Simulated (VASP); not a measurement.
## TiGe: relaxation of cell and atoms with PBEsol

TiGe:

```
CELL_PARAMETERS angstrom
0.00000 2.88081 2.88081
2.88081 0.00000 2.88081
2.88081 2.88081 0.00000
ATOMIC_POSITIONS crystal
Ti 0.00000 0.00000 0.00000
Ge 0.25000 0.25000 0.25000
```

* Program: VASP 6.6.1
* Task: relaxation of cell and atoms
* Functional: PBEsol
* Potentials or basis: VASP PAW PBE potentials, release 64 (Ti_sv, Ge_d)
* Cutoff: 500 eV
* k mesh: 10 × 10 × 10
* Occupations: gaussian, width 0.01 eV
* Spin: no spin polarisation
* Target pressure: 3 GPa
* Dipole correction: no
* Further INCAR settings: ALGO = Normal; EDIFF = 1e-07; IBRION = 2; EDIFFG = -0.001; NSW = 80; ISIF = 3

| Item | Value |
| --- | --- |
| Relaxed volume | 22.93 Å³/atom |
| Relaxed cell | a = 4.018 Å, b = 4.018 Å, c = 4.018 Å, α = 60.00°, β = 60.00°, γ = 60.00° |
| Space group after relaxing (to 0.1 Å) | F-43m (No. 216) |
| Energy change on relaxing (the run minimises the enthalpy) | +8.8 meV/atom |
| Ionic steps | 6 |
| Pressure after relaxing | 3.0 GPa |
| Band gap on the k mesh | 0.09 eV |

Step by step:
```tsv
step	energy change (eV)	largest force (eV/Å)	pressure (GPa)	volume (Å³)
1	0.0000	0.0000	-0.02	47.82
2	0.0446	0.0000	4.96	44.77
3	0.0176	0.0000	2.99	45.86
4	0.0183	0.0000	3.07	45.82
5	0.0172	0.0000	2.96	45.88
6	0.0176	0.0000	3.01	45.86
```

Final structure:
```
CELL_PARAMETERS angstrom
0.00000 2.84090 2.84090
2.84090 0.00000 2.84090
2.84090 2.84090 0.00000
ATOMIC_POSITIONS crystal
Ti 0.00000 0.00000 0.00000
Ge 0.25000 0.25000 0.25000
```

Levels at points of the mesh, in eV from the valence-band top:
```csv
k point,band 10,band 11,band 12,band 13,band 14,band 15,band 16,band 17
"(0.00, 0.00, 0.00)",-8.95,-1.08,-1.08,-1.08,1.10,1.10,5.22,6.69
"(0.50, 0.00, 0.00)",-7.51,-2.82,-0.80,-0.80,1.32,1.32,1.58,4.49
"(0.50, 0.50, 0.00)",-7.01,-2.89,0.00,0.00,0.09,1.51,1.87,2.16
```

Run time: 3.5 min on 1 thread of Intel Xeon 8481C, on a shared host, peak memory 0.2 GiB.

Caveat: the cell is relaxed towards a set pressure, so the run minimises the enthalpy, not the energy; the PAW data sets were made with another functional, which shifts forces and pressure a little. A k mesh can miss the band edges.
